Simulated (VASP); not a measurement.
Input of a VASP 6.6.1 run:

File INCAR:

```
SYSTEM = CoO
PREC = Accurate ; ENCUT = 520
EDIFF = 1E-6 ; ISMEAR = 0
SIGMA = 0.1 ; LREAL = .FALSE.
LASPH = .TRUE. ; NELM = 100
ALGO = Normal ; ISIF = 2
LWAVE = .FALSE. ; LCHARG = .TRUE.
GGA = PS ; LELF = .TRUE.
LVHAR = .TRUE. ; NBANDS = 23
```

Contents of KPOINTS:

```
regular mesh
0
G
  18 18 8
  0 0 0
```

Contents of POSCAR:

```
CoO
1.0
    3.1976457435      0.0000000000      0.0000000000
   -1.5988228718      2.7692424462      0.0000000000
    0.0000000000      0.0000000000      5.2287097100
Co O
2 2
Direct
    0.0000000000      0.0000000000      0.0034741400
    0.3333333333      0.6666666667      0.5033624100
    0.0000000000      0.0000000000      0.3716088500
    0.3333333333      0.6666666667      0.8715556000
```

Potentials or basis: VASP PAW PBE potentials, release 64 (Co, O).

Command:

```bash
$ cat potpaw_PBE.64/Co/POTCAR potpaw_PBE.64/O/POTCAR > POTCAR
$ mpirun -np 1 vasp_std > vasp.out
```

(1) Estimate the largest force.

(2) Estimate the band gap on the k mesh.

(3) Predict the pressure.

## Answers

(1) 0.094 eV/Å.

(2) zero (bands 15 and 16 overlap by 1.26 eV).

(3) -22.2 GPa.

Caveat: the stress differs along the axes, from -25 to -17 GPa; the PAW data sets were made with another functional, which shifts forces and pressure a little; the run has no spin polarisation; semilocal functionals often make such compounds metallic where correlation or magnetic order opens a gap, which also shifts bond lengths.

The PBEsol single point behind this (4 atoms in its input) needed 6.7 min of wall time on one MPI rank of Intel Xeon 8259CL. The host was shared, so the time is rough.
